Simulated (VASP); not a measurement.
Here is a VASP 6.6.1 calculation.

Contents of INCAR:

```
SYSTEM = AgBr
  PREC = Accurate
  ENCUT = 500
  EDIFF = 1E-6
  ISMEAR = 0
  SIGMA = 0.01
  LREAL = .FALSE.
  LASPH = .TRUE.
  NELM = 200
  ALGO = Normal
  ISIF = 2
  LWAVE = .FALSE.
  LCHARG = .FALSE.
  LMAXMIX = 4
  LDAU = .TRUE.
  LDAUTYPE = 2
  LDAUL = 2 -1
  LDAUU = 4.5 0
  LDAUJ = 0 0
  LDAUPRINT = 1
  GGA = PE
  NBANDS = 16
  GGA_COMPAT = .FALSE.
```

File KPOINTS:

```
Automatic mesh
0
G
  8 8 8
  0 0 0
```

File POSCAR:

```
AgBr
1.0
   -0.0036837015      2.9838977586      2.9833637694
    2.9818004354     -0.0021142506      2.9817943185
    2.9764624405      2.9769903127      0.0032237444
Ag Br
1 1
Direct
   -0.0160649990      0.0099962568     -0.0015406157
    0.4848149990      0.5086957432      0.5005676157
```

Potentials or basis: VASP PAW PBE potentials, release 64 (Ag, Br).

Run with:

```console
$ cat potpaw_PBE.64/Ag/POTCAR potpaw_PBE.64/Br/POTCAR > POTCAR
$ mpirun -np 1 vasp_std > vasp.out
```

Problem. What does it give for the largest force?

Solution. 0.003 eV/Å.

Problem. Estimate the band gap on the k mesh.

Solution. 1.42 eV, indirect (least direct gap 2.38 eV).

Problem. Predict the pressure.

Solution. -1.9 GPa.

Forces in eV/Å, atoms in the order of the input:
```
Ag   0.001  0.003  0.000
Br  -0.001 -0.003  0.000
```

Caveat: the cell differs from its parent crystal (atoms moved at random). A k mesh can miss the band edges.

The PBE+U single point behind this (2 atoms in its input) took 1.9 min of wall time on one MPI rank of Intel Xeon Platinum 8375C (Ice Lake). The host was shared with other jobs, which can slow a run.
